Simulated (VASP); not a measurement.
# Ta2N (P-31m) in VASP: notebook, part 2 of 2

VASP 6.6.1.

### 3 Single point, PBE

File INCAR:

```
SYSTEM = Ta2N
PREC     = Accurate       ! precision mode
ENCUT    = 520            ! plane-wave cutoff, eV
EDIFF    = 1E-7           ! SCF threshold, eV
ISMEAR   = 0              ! smearing method
SIGMA    = 0.15           ! smearing width, eV
LREAL    = .FALSE.        ! projectors in reciprocal space
LASPH    = .TRUE.         ! aspherical terms in the spheres
NELM     = 80             ! most SCF steps
ALGO     = Normal         ! electronic algorithm
ISIF     = 2              ! what is computed and relaxed
LWAVE    = .FALSE.        ! write WAVECAR
LCHARG   = .TRUE.         ! write CHGCAR
GGA      = PE             ! functional
LELF     = .TRUE.         ! ELF
LVHAR    = .TRUE.       
NBANDS   = 50             ! bands
```

File KPOINTS:

```
regular mesh
0
G
  9 9 8
  0 0 0
```

File POSCAR:

```
Ta2N
1.0
    5.3140726747      0.0000000000      0.0000000000
   -2.6570363373      4.6021219338      0.0000000000
    0.0000000000      0.0000000000      4.9556489437
Ta N
6 3
Direct
    0.6435499110      0.6435499110      0.7528547364
    0.0000000000      0.3564500890      0.7528547364
    0.3564500890      0.0000000000      0.7528547364
    0.3564500890      0.3564500890      0.2471452636
    0.0000000000      0.6435499110      0.2471452636
    0.6435499110      0.0000000000      0.2471452636
    0.6666666667      0.3333333333      0.5000000000
    0.3333333333      0.6666666667      0.5000000000
    0.0000000000      0.0000000000      0.0000000000
```

Potentials or basis: VASP PAW PBE potentials, release 64 (Ta_pv, N).

The run is started by

```bash
$ cat potpaw_PBE.64/Ta_pv/POTCAR potpaw_PBE.64/N/POTCAR > POTCAR
$ mpirun -np 1 vasp_std > vasp.out
```

OUTCAR:

```text
SYSTEM = Ta2N
   PREC = Accurate
   ENCUT = 520
   EDIFF = 1E-7
   ISMEAR = 0
   LREAL = .FALSE.
   LASPH = .TRUE.
   NELM = 80
   ISIF = 2
   GGA = PE

 ion  position               nearest neighbor table
   1  0.644  0.644  0.753-   7 2.12   8 2.12   9 2.26   4 2.89   4 2.93   3 2.97   3 2.97   2 2.97
                             2 2.97   6 3.10   5 3.10   6 3.14   5 3.14   2 3.28   3 3.28
   2  0.000  0.356  0.753-   7 2.12   8 2.12   9 2.26   5 2.89   5 2.93   3 2.97   1 2.97   3 2.97
                             1 2.97   6 3.10   4 3.10   6 3.14   4 3.14   1 3.28   3 3.28
   3  0.356  0.000  0.753-   8 2.12   7 2.12   9 2.26   6 2.89   6 2.93   1 2.97   2 2.97   1 2.97
                             2 2.97   4 3.10   5 3.10   4 3.14   5 3.14   2 3.28   1 3.28
   4  0.356  0.356  0.247-   8 2.12   7 2.12   9 2.26   1 2.89   1 2.93   6 2.97   6 2.97   5 2.97
                             5 2.97   3 3.10   2 3.10   3 3.14   2 3.14   5 3.28   6 3.28
   5  0.000  0.644  0.247-   8 2.12   7 2.12   9 2.26   2 2.89   2 2.93   6 2.97   4 2.97   6 2.97
                             4 2.97   3 3.10   1 3.10   3 3.14   1 3.14   4 3.28   6 3.28
   6  0.644  0.000  0.247-   7 2.12   8 2.12   9 2.26   3 2.89   3 2.93   4 2.97   5 2.97   4 2.97
                             5 2.97   1 3.10   2 3.10   1 3.14   2 3.14   5 3.28   4 3.28
   7  0.667  0.333  0.500-   6 2.12   2 2.12   3 2.12   5 2.12   1 2.12   4 2.12
   8  0.333  0.667  0.500-   3 2.12   5 2.12   6 2.12   2 2.12   4 2.12   1 2.12
   9  0.000  0.000  0.000-   2 2.26   5 2.26   4 2.26   1 2.26   3 2.26   6 2.26

  LATTYP: Found a hexagonal cell.
 ALAT       =     5.3140726747
 C/A-ratio  =     0.9325519704

  Lattice vectors:

 A1 = (   5.3140726747,   0.0000000000,   0.0000000000)
 A2 = (  -2.6570363373,   4.6021219338,   0.0000000000)
 A3 = (   0.0000000000,   0.0000000000,   4.9556489437)

Analysis of symmetry for initial positions (statically):
=====================================================================
 Subroutine PRICEL returns:
 Original cell was already a primitive cell.

 Routine SETGRP: Setting up the symmetry group for a
 hexagonal supercell.

 Subroutine GETGRP returns: Found 12 space group operations
[... 161 lines left out ...]
   LRPA    =     F    only Hartree local field effects (RPA)
 non-spin polarized calculation
 Gauss-broadening in eV      SIGMA  =   0.15
  energy-cutoff  :      520.00
  volume of cell :      121.20
 maximum number of plane-waves:      3294
   NGX = 19   NGY = 19   NGZ = 19

 number of electron      81.0000001 magnetization

 Free energy of the ion-electron system (eV)
  ---------------------------------------------------
  ext. energy  EPLUGINS =         0.00000000
  ---------------------------------------------------
  free energy    TOTEN  =      -103.12935289 eV

  energy without entropy =     -103.10537897  energy(sigma->0) =     -103.11736593

 E-fermi :   7.4145     XC(G=0): -12.8831

 val. band max:        7.4104500604   @ k =   0.2222   0.1111   0.0000
 cond. band min:       7.4412413942   @ k =  -0.1111   0.4444   0.1250
 fundamental gap:      0.0307913338
 Fermi energy:         7.4144854931

 k-point     1 :       0.0000    0.0000    0.0000
  band No.  band energies     occupation
      1     -28.2875      2.00000
      2     -28.1798      2.00000
      3     -27.8382      2.00000
      4     -27.8382      2.00000
      5     -27.8205      2.00000
      6     -27.7684      2.00000
[... 1261 lines left out ...]
     49      10.5672      0.00000
     50      10.7711      0.00000

 [... further k-points ...]

------------------------ aborting loop because EDIFF is reached ----------------------------------------

  FORCE on cell =-STRESS in cart. coord.  units (eV):
  Direction    XX          YY          ZZ          XY          YZ          ZX
  --------------------------------------------------------------------------------------
  -------------------------------------------------------------------------------------
  Total        2.8574308      2.8574308      3.7193321      0.0000000      0.0000000      0.0000000
  in kB       37.7746254     37.7746254     49.1687757      0.0000000      0.0000000      0.0000000
  external PRESSURE =      41.5726755 kB  Pullay stress =       0.0000000 kB

 VOLUME and BASIS-vectors are now :
 -----------------------------------------------------------------------------
  energy-cutoff  :      520.00
  volume of cell :      121.20
      direct lattice vectors                 reciprocal lattice vectors
     5.314072675  0.000000000  0.000000000     0.188179587  0.108645535  0.000000000
    -2.657036337  4.602121934  0.000000000     0.000000000  0.217291070  0.000000000
     0.000000000  0.000000000  4.955648944     0.000000000  0.000000000  0.201789919

 POSITION                                       TOTAL-FORCE (eV/Angst)
 -----------------------------------------------------------------------------------
      1.70994      2.96170      3.73088         1.400094      2.425034      1.129197
     -0.94710      1.64043      3.73088         1.400094     -2.425034      1.129197
      1.89420      0.00000      3.73088        -2.800188      0.000000      1.129197
      0.94710      1.64043      1.22477        -1.400094     -2.425034     -1.129197
     -1.70994      2.96170      1.22477        -1.400094      2.425034     -1.129197
      3.41987      0.00000      1.22477         2.800188     -0.000000     -1.129197
      2.65704      1.53404      2.47782         0.000000     -0.000000     -0.000000
     -0.00000      3.06808      2.47782         0.000000      0.000000      0.000000
      0.00000      0.00000      0.00000         0.000000      0.000000      0.000000
 -----------------------------------------------------------------------------------
    total drift:                               -0.000000     -0.000000     -0.000000

  FREE ENERGIE OF THE ION-ELECTRON SYSTEM (eV)
  ---------------------------------------------------
  free  energy   TOTEN  =      -103.1293528855 eV

  energy  without entropy=     -103.1053789671  energy(sigma->0) =     -103.11736593
```

OSZICAR:

```text
N       E                     dE             d eps       ncg     rms          rms(c)
DAV:   1     0.840325399996E+03    0.84033E+03   -0.44087E+04  8100   0.170E+03
DAV:   2    -0.502570648514E+02   -0.89058E+03   -0.85946E+03  8728   0.509E+02
DAV:   3    -0.111505733527E+03   -0.61249E+02   -0.59506E+02 10258   0.118E+02
DAV:   4    -0.113130496120E+03   -0.16248E+01   -0.16061E+01  9832   0.184E+01
DAV:   5    -0.113173376701E+03   -0.42881E-01   -0.42767E-01 10432   0.253E+00    0.487E+01
DAV:   6    -0.103880905735E+03    0.92925E+01   -0.54966E+01 10630   0.306E+01    0.230E+01
DAV:   7    -0.103249379384E+03    0.63153E+00   -0.36603E+00  9654   0.870E+00    0.112E+01
DAV:   8    -0.103155937131E+03    0.93442E-01   -0.76876E-01  9552   0.414E+00    0.115E+00
DAV:   9    -0.103129713918E+03    0.26223E-01   -0.17827E-01 10160   0.161E+00    0.458E-01
DAV:  10    -0.103129272420E+03    0.44150E-03   -0.12798E-02  9472   0.594E-01    0.152E-01
DAV:  11    -0.103129385463E+03   -0.11304E-03   -0.11894E-03 10808   0.173E-01    0.452E-02
DAV:  12    -0.103129355191E+03    0.30272E-04   -0.23905E-04 10416   0.638E-02    0.168E-02
DAV:  13    -0.103129356033E+03   -0.84129E-06   -0.31843E-05 10816   0.223E-02    0.699E-03
DAV:  14    -0.103129353252E+03    0.27808E-05   -0.45070E-06 10656   0.105E-02    0.154E-03
DAV:  15    -0.103129352990E+03    0.26232E-06   -0.10373E-06  8752   0.382E-03    0.133E-03
DAV:  16    -0.103129352887E+03    0.10268E-06   -0.24989E-08  6072   0.852E-04    0.982E-04
DAV:  17    -0.103129352886E+03    0.14506E-08   -0.30090E-08  5680   0.675E-04
   1 F= -.10312935E+03 E0= -.10311737E+03  d E =-.239739E-01
```

stdout:

```text
POSCAR found type information on POSCAR TaN
 POSCAR found :  2 types and       9 ions
 scaLAPACK will be used
 LDA part: xc-table for (Slater+PW92), standard interpolation
 POSCAR, INCAR and KPOINTS ok, starting setup
 FFT: planning ... GRIDC
 FFT: planning ... GRID_SOFT
 FFT: planning ... GRID
 WAVECAR not read
 entering main loop
```

Run time: 12 min. Hardware: 1 thread of Intel Xeon 8259CL, shared host; peak memory 0.46 GiB.

Results:

```yaml
Free_energy: -103.1294 eV
Pressure: 4.2 GPa
Largest_force: 3.019 eV/Å
Band_gap_on_the_k_mesh: zero (an odd number of electrons rules out a gap without spin polarisation)
```

Forces in eV/Å, atoms in the order of the input:
```
Ta   1.400  2.425  1.129
Ta   1.400 -2.425  1.129
Ta  -2.800  0.000  1.129
Ta  -1.400 -2.425 -1.129
Ta  -1.400  2.425 -1.129
Ta   2.800  0.000 -1.129
N    0.000  0.000  0.000
N    0.000  0.000  0.000
N    0.000  0.000  0.000
```

Levels at points of the mesh, in eV from the Fermi level:
| k point | band 38 | band 39 | band 40 | band 41 | band 42 | band 43 | band 44 | band 45 |
| --- | --- | --- | --- | --- | --- | --- | --- | --- |
| (0.00, 0.00, 0.00) | -0.89 | -0.66 | -0.66 | -0.36 | -0.36 | -0.21 | 0.72 | 0.72 |
| (0.00, 0.00, 0.50) | -1.81 | -1.19 | -1.19 | -0.57 | 0.55 | 0.55 | 0.66 | 1.83 |

Caveat: the cell stands under pressure; spin-orbit coupling is left out, which moves the levels of the heavy elements; forces of over 1 eV/Å act on the atoms, so gaps and moduli don't describe the material at rest.

### 4 Single point, PBE

File INCAR:

```
SYSTEM = Ta2N
PREC = Accurate
ENCUT = 520
EDIFF = 1E-6
ISMEAR = 0
SIGMA = 0.15
LREAL = .False.
LASPH = .True.
NELM = 60
ALGO = Normal
ISIF = 2
LWAVE = .False.
LCHARG = .False.
GGA = PE
NBANDS = 50
```

File KPOINTS:

```
regular mesh
0
Gamma
  9 9 8
  0 0 0
```

File POSCAR:

```
Ta2N
1.0
    5.4248118751      0.0000000000      0.0000000000
   -2.7124059375      4.6980248946      0.0000000000
    0.0000000000      0.0000000000      4.7553900897
Ta N
6 3
Direct
    0.6905948076      0.6905948076      0.7528547364
    0.0000000000      0.3094051924      0.7528547364
    0.3094051924      0.0000000000      0.7528547364
    0.3094051924      0.3094051924      0.2471452636
    0.0000000000      0.6905948076      0.2471452636
    0.6905948076      0.0000000000      0.2471452636
    0.6666666667      0.3333333333      0.5000000000
    0.3333333333      0.6666666667      0.5000000000
    0.0000000000      0.0000000000      0.0000000000
```

The run is started by

```bash
$ cat potpaw_PBE.64/Ta_pv/POTCAR potpaw_PBE.64/N/POTCAR > POTCAR
$ mpirun -np 1 vasp_std > vasp.out
```

Run time: 11 min. Hardware: 1 thread of AMD EPYC 7R13, shared host; peak memory 0.47 GiB.

The run converged. Its results:

```yaml
Free_energy: -102.7182 eV
Pressure: 6.9 GPa
Largest_force: 3.630 eV/Å
Band_gap_on_the_k_mesh: zero (an odd number of electrons rules out a gap without spin polarisation)
```

Forces on the atoms (eV/Å):
```
Ta  -1.643 -2.847 -1.541
Ta  -1.643  2.847 -1.541
Ta   3.287  0.000 -1.541
Ta   1.643  2.847  1.541
Ta   1.643 -2.847  1.541
Ta  -3.287  0.000  1.541
N    0.000  0.000  0.000
N    0.000  0.000  0.000
N    0.000  0.000  0.000
```

Stress tensor (GPa, compression positive):
```
 1.73  0.00  0.00
 0.00  1.73  0.00
 0.00  0.00 17.14
```

Levels at points of the mesh, in eV from the Fermi level:
| k point | band 39 | band 40 | band 41 | band 42 | band 43 | band 44 |
| --- | --- | --- | --- | --- | --- | --- |
| (0.00, 0.00, 0.00) | -0.07 | -0.07 | 0.04 | 0.04 | 0.04 | 0.58 |
| (0.00, 0.00, 0.50) | -1.42 | -1.15 | -1.02 | 0.13 | 0.13 | 1.59 |

Caveat: the stress differs along the axes, from 2 to 17 GPa; spin-orbit coupling is left out, which moves the levels of the heavy elements; forces of over 1 eV/Å act on the atoms, so gaps and moduli don't describe the material at rest.

### 5 Single point, PBE

File INCAR:

```
SYSTEM = Ta2N
PREC = Accurate
ENCUT = 520
EDIFF = 1E-7
ISMEAR = 0
SIGMA = 0.15
LREAL = .FALSE.
LASPH = .TRUE.
NELM = 100
ALGO = Normal
ISIF = 2
LWAVE = .FALSE.
LCHARG = .FALSE.
GGA = PE
NBANDS = 50
```

File KPOINTS:

```
Automatic mesh
0
G
  9 9 8
  0 0 0
```

File POSCAR:

```
Ta2N
1.0
    5.3869773103      0.0000000000      0.0000000000
   -2.6934886551      4.6652592004      0.0000000000
    0.0000000000      0.0000000000      4.8224220882
Ta N
6 3
Direct
    0.7023560318      0.7023560318      0.7528547364
    0.0000000000      0.2976439682      0.7528547364
    0.2976439682      0.0000000000      0.7528547364
    0.2976439682      0.2976439682      0.2471452636
    0.0000000000      0.7023560318      0.2471452636
    0.7023560318      0.0000000000      0.2471452636
    0.6666666667      0.3333333333      0.5000000000
    0.3333333333      0.6666666667      0.5000000000
    0.0000000000      0.0000000000      0.0000000000
```

The run is started by

```bash
$ cat potpaw_PBE.64/Ta_pv/POTCAR potpaw_PBE.64/N/POTCAR > POTCAR
$ mpirun -np 1 vasp_std > vasp.out
```

It took 12 min on 1 thread of AMD EPYC 7R13, shared host; peak memory 0.47 GiB.

It converged, with:

```
Free energy            : -101.1770 eV
Pressure               : 13.7 GPa
Largest force          : 5.984 eV/Å
Band gap on the k mesh : zero (an odd number of electrons rules out a gap without spin polarisation)
```

Forces in eV/Å, atoms in the order of the input:
```
Ta  -2.753 -4.768 -2.346
Ta  -2.753  4.768 -2.346
Ta   5.505  0.000 -2.346
Ta   2.753  4.768  2.346
Ta   2.753 -4.768  2.346
Ta  -5.505  0.000  2.346
N    0.000  0.000  0.000
N    0.000  0.000  0.000
N    0.000  0.000  0.000
```

Stress tensor (GPa, compression positive):
```
11.53  0.00  0.00
 0.00 11.53  0.00
 0.00  0.00 18.17
```

Levels at points of the mesh, in eV from the Fermi level:
```
           k point  band 38  band 39  band 40  band 41  band 42  band 43  band 44  band 45
(0.00, 0.00, 0.00)    -0.44    -0.06    -0.06     0.00     0.13     0.13     0.94     0.94
(0.00, 0.00, 0.50)    -1.25    -1.25    -1.16    -1.01    -0.02    -0.02     1.80     1.80
```

Caveat: the stress differs along the axes, from 12 to 18 GPa; spin-orbit coupling is left out, which moves the levels of the heavy elements; forces of over 1 eV/Å act on the atoms, so gaps and moduli don't describe the material at rest.

### 6 Single point, PBE

File INCAR:

```
PREC     = Accurate       # precision mode
ENCUT    = 520            # plane-wave cutoff, eV
EDIFF    = 1E-6           # SCF threshold, eV
ISMEAR   = 0              # smearing method
SIGMA    = 0.15           # smearing width, eV
LREAL    = False          # projectors in reciprocal space
LASPH    = True           # aspherical terms in the spheres
NELM     = 60             # most SCF steps
ALGO     = Normal         # electronic algorithm
ISIF     = 2              # what is computed and relaxed
LWAVE    = False          # write WAVECAR
LCHARG   = True           # write CHGCAR
GGA      = PE             # functional
LELF     = True           # ELF
LVHAR    = True         
NBANDS   = 50             # bands
```

File KPOINTS:

```
Automatic mesh
0
Gamma
  9 9 8
```

File POSCAR:

```
Ta2N
1.0
    5.2449680988      0.0000000000      0.0000000000
   -2.6224840494      4.5422756157      0.0000000000
    0.0000000000      0.0000000000      5.0870945591
Ta N
6 3
Direct
    0.6905948076      0.6905948076      0.7528547364
    0.0000000000      0.3094051924      0.7528547364
    0.3094051924      0.0000000000      0.7528547364
    0.3094051924      0.3094051924      0.2471452636
    0.0000000000      0.6905948076      0.2471452636
    0.6905948076      0.0000000000      0.2471452636
    0.6666666667      0.3333333333      0.5000000000
    0.3333333333      0.6666666667      0.5000000000
    0.0000000000      0.0000000000      0.0000000000
```

Potentials or basis: VASP PAW PBE potentials, release 64 (Ta_pv, N).

The run is started by

```bash
$ cat potpaw_PBE.64/Ta_pv/POTCAR potpaw_PBE.64/N/POTCAR > POTCAR
$ mpirun -np 1 vasp_std > vasp.out
```

It took 9.9 min on 1 thread of Intel Xeon 8259CL, shared host; peak memory 0.48 GiB.

Results (log left out):

- Free energy: -102.7526 eV
- Pressure: 6.2 GPa
- Largest force: 3.874 eV/Å
- Band gap on the k mesh: zero (an odd number of electrons rules out a gap without spin polarisation)

Forces on the atoms (eV/Å):
```
Ta  -1.834 -3.177 -1.243
Ta  -1.834  3.177 -1.243
Ta   3.669  0.000 -1.243
Ta   1.834  3.177  1.243
Ta   1.834 -3.177  1.243
Ta  -3.669  0.000  1.243
N    0.000  0.000  0.000
N    0.000  0.000  0.000
N    0.000  0.000  0.000
```

Stress tensor (GPa, compression positive):
```
10.59  0.00  0.00
 0.00 10.59  0.00
 0.00  0.00 -2.54
```

Levels at points of the mesh, in eV from the Fermi level:
| k point | band 38 | band 39 | band 40 | band 41 | band 42 | band 43 | band 44 | band 45 |
| --- | --- | --- | --- | --- | --- | --- | --- | --- |
| (0.00, 0.00, 0.00) | -1.09 | -0.52 | -0.02 | -0.02 | 0.10 | 0.10 | 1.28 | 1.28 |
| (0.00, 0.00, 0.50) | -1.30 | -1.30 | -1.04 | -1.04 | 0.32 | 0.32 | 1.41 | 2.01 |

Caveat: the stress differs along the axes, from -3 to 11 GPa; spin-orbit coupling is left out, which moves the levels of the heavy elements; forces of over 1 eV/Å act on the atoms, so gaps and moduli don't describe the material at rest.

### 7 Overview

| cell | gap on the mesh (eV) | pressure (GPa) | largest force (eV/Å) |
| --- | --- | --- | --- |
| a = 5.464, b = 5.464, c = 4.688 Å, angles 90.0, 90.0, 120.0°, 9 atoms, atomic positions A | none | 17.7 | 5.76 |
| a = 5.314, b = 5.314, c = 4.956 Å, angles 90.0, 90.0, 120.0°, 9 atoms, atomic positions B | none | 4.2 | 3.02 |
| a = 5.425, b = 5.425, c = 4.755 Å, angles 90.0, 90.0, 120.0°, 9 atoms, atomic positions C | none | 6.9 | 3.63 |
| a = 5.387, b = 5.387, c = 4.822 Å, angles 90.0, 90.0, 120.0°, 9 atoms, atomic positions D | none | 13.7 | 5.98 |
| a = 5.245, b = 5.245, c = 5.087 Å, angles 90.0, 90.0, 120.0°, 9 atoms, atomic positions C | none | 6.2 | 3.87 |

Alike in all rows: task single point; level PBE; potentials or basis VASP PAW PBE potentials, release 64 (Ta_pv, N); no spin polarisation; k mesh 9 × 9 × 8; cutoff (eV) 520; smearing gaussian 0.15 eV.

Caveats: spin-orbit coupling is left out, which moves the levels of the heavy elements; forces of over 1 eV/Å act on the atoms, so gaps and moduli don't describe the material at rest; the stress differs along the axes, from 11 to 32 GPa (at least some runs); the cell stands under pressure (at least some runs); the stress differs along the axes, from 2 to 17 GPa (at least some runs); the stress differs along the axes, from 12 to 18 GPa (at least some runs); the stress differs along the axes, from -3 to 11 GPa (at least some runs).

Absolute energies hang on the potentials; compare differences alone.

The gap in the log of VASP goes by the Fermi energy; the results here count the filled bands.